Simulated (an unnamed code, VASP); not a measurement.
Two plane-wave programs on BaTe

POSCAR

```
BaTe
1.0
   -0.0330728676      3.9006565919      3.9006565919
    3.9006565919     -0.0330728676      3.9006565919
    3.9006565919      3.9006565919     -0.0330728676
Ba Te
1 1
Direct
   -0.0008916373     -0.0008916373     -0.0008916373
    0.2508916373      0.2508916373      0.2508916373
```

INCAR.step1

```
ALGO = Normal
EDIFF = 1E-5
ENCUT = 400
GGA = PE
GGA_COMPAT = F
ISIF = 2
ISMEAR = 0
LASPH = T
LCHARG = F
LREAL = F
LWAVE = T
NBANDS = 15
NELM = 120
PREC = Accurate
SIGMA = 0.01
```

INCAR.step2

```
ALGO = Normal
EDIFF = 1E-6
ENCUT = 400
GGA = PE
GGA_COMPAT = F
HFSCREEN = 0.2079
ISIF = 2
ISMEAR = 0
ISTART = 1
LASPH = T
LCHARG = F
LHFCALC = T
LREAL = F
LWAVE = F
NBANDS = 15
NELM = 120
PREC = Accurate
PRECFOCK = Normal
SIGMA = 0.01
```

File KPOINTS:

```
k-points
0
Gamma
  4 4 4
```

Input for the unnamed code:

```yaml
crystal:
  lattice:
    - [-0.0330728676, 3.9006565919, 3.9006565919]
    - [3.9006565919, -0.0330728676, 3.9006565919]
    - [3.9006565919, 3.9006565919, -0.0330728676]
  atoms:
    - { symbol: Ba, position: [-0.0008916373, -0.0008916373, -0.0008916373] }
    - { symbol: Te, position: [0.2508916373, 0.2508916373, 0.2508916373] }
kpoints:
  mp_grid: { grid: [4, 4, 4] }
  band_path:
    path:
      - [0.0, 0.0, 0.0]
      - [-0.5, -0.5, 0.0]
      - [-0.375, -0.375, 0.25]
      - [-0.375, 0.0, 0.375]
      - [0.0, 0.0, 0.5]
      - [-0.5, -0.25, 0.25]
      - [0.0, 0.5, 0.5]
    npoints: 1
hamiltonian:
  xc: hse06
scf:
  occupations: { method: fixed }
  n_extra_bands: 4
output:
  forces: true
  stress: true
  eigenvalues: true
  write_density: true
  write_potential: true
  elf: true
  volumetric_format: npy
```

Change from the starting cell: epitaxial_111 strain +0.5%.

Alike in both runs: task single point; functional HSE06; k mesh 4 × 4 × 4; no spin polarisation.

|  | VASP | unnamed code |
| --- | --- | --- |
| version | VASP 6.6.1 | unnamed code |
| potentials or method | VASP PAW PBE potentials, release 64 (Ba_sv, Te) | plane waves, PAW |
| plane-wave cutoff (eV) | 400 | 420 |
| occupations | gaussian, width 0.01 eV | fixed |
| valence electrons in the cell | 16 | 26 |

The unnamed code gave:

```
gap on the k mesh at the Fermi level (eV) : 3.30
pressure (GPa)                            : -0.2
```

Question: Which values does VASP return?

Answer: gap on the k mesh at the Fermi level (eV): 3.28; pressure (GPa): 0.0.

VASP's potentials hold 16 valence electrons a cell and the unnamed code's 26, so a difference there can come from the potentials and not from the codes. The unnamed code's warnings: stress exchange threshold loose, stress scf threshold loose.

Spin-orbit coupling is off throughout.

Cost of the runs:

|  | unnamed code | VASP |
| --- | --- | --- |
| wall time | 42 s | not given |
| run on | 4 threads | 1 core |
| processor | Arm Neoverse V1 | Intel Xeon Platinum 8259CL (Skylake/Cascade Lake) |
| launch command | `dft run input.yaml --threads 4 --pin off --max-ram 4608MiB --backend cpu --events-out ev --progress --plain --runs-dir out` | `mpirun -np 1 vasp_std > vasp.out` |

Each run was timed once on a host shared with other jobs, which can slow it. A time includes anything else that the run computed. The unnamed code was a development build. These times show the scale of the cost.
